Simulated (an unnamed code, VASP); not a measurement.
**KBr in VASP and in the unnamed code**

File POSCAR:

```
KBr
1.0
    0.0965907487      3.3022478201      3.3022478201
    3.3022478201      0.0965907487      3.3022478201
    3.3988385688      3.3988385688      0.0000000000
K Br
1 1
Direct
    0.0000000000      0.0000000000      0.0000000000
    0.5000000000      0.5000000000      0.5000000000
```

INCAR.step1

```
PREC = Accurate
ENCUT = 520
ISMEAR = 0
SIGMA = 0.01
LREAL = F
LASPH = T
NELM = 60
NBANDS = 15
GGA = PE
ALGO = Normal
EDIFF = 1E-4
LWAVE = T
LCHARG = F
```

INCAR.step2

```
PREC = Accurate
ENCUT = 520
EDIFF = 1E-7
ISMEAR = 0
SIGMA = 0.01
LREAL = F
LASPH = T
NELM = 60
ALGO = Normal
ISIF = 2
LWAVE = F
LCHARG = T
METAGGA = R2SCAN
LMIXTAU = T
LELF = T
LVHAR = T
NBANDS = 15
ISTART = 1
```

File KPOINTS:

```
regular mesh
0
Gamma
  6 6 6
```

Input for the unnamed code:

```yaml
crystal:
  lattice:
    - [0.0965907487, 3.3022478201, 3.3022478201]
    - [3.3022478201, 0.0965907487, 3.3022478201]
    - [3.3988385688, 3.3988385688, 0.0]
  atoms:
    - { symbol: K, position: [0.0, 0.0, 0.0] }
    - { symbol: Br, position: [0.5, 0.5, 0.5] }
kpoints:
  mp_grid: { grid: [6, 6, 6] }
  band_path:
    path:
      - [0.0, 0.0, 0.0]
      - [0.5, 0.0, 0.5]
      - [0.625, 0.25, 0.625]
      - [0.375, 0.375, 0.75]
      - [0.5, 0.5, 0.5]
      - [0.5, 0.25, 0.75]
    npoints: 1
hamiltonian:
  xc: r2scan
scf:
  occupations: { method: fixed }
  n_extra_bands: 4
output:
  forces: true
  stress: true
  eigenvalues: true
```

Change from the starting cell: shear_xy strain +5.8%.

Alike in both runs: task single point; functional r2SCAN; k mesh 6 × 6 × 6; no spin polarisation.

```csv
,VASP,unnamed code
version,VASP 6.6.1,unnamed code
potentials or method,"VASP PAW PBE potentials, release 64 (K_sv, Br)","plane waves, PAW"
plane-wave cutoff (eV),520,500
occupations,"gaussian, width 0.01 eV",fixed
valence electrons in the cell,16,16
```

```csv
,VASP,unnamed code,unnamed code less VASP
gap on the k mesh at the Fermi level (eV),4.99,4.99,-0.002
pressure (GPa),0.0,0.0,0.00
"traceless stress, the component that is largest in VASP (GPa)",-0.31,-0.31,-0.002
```

VASP's potentials were made for PBE, not for r2SCAN.
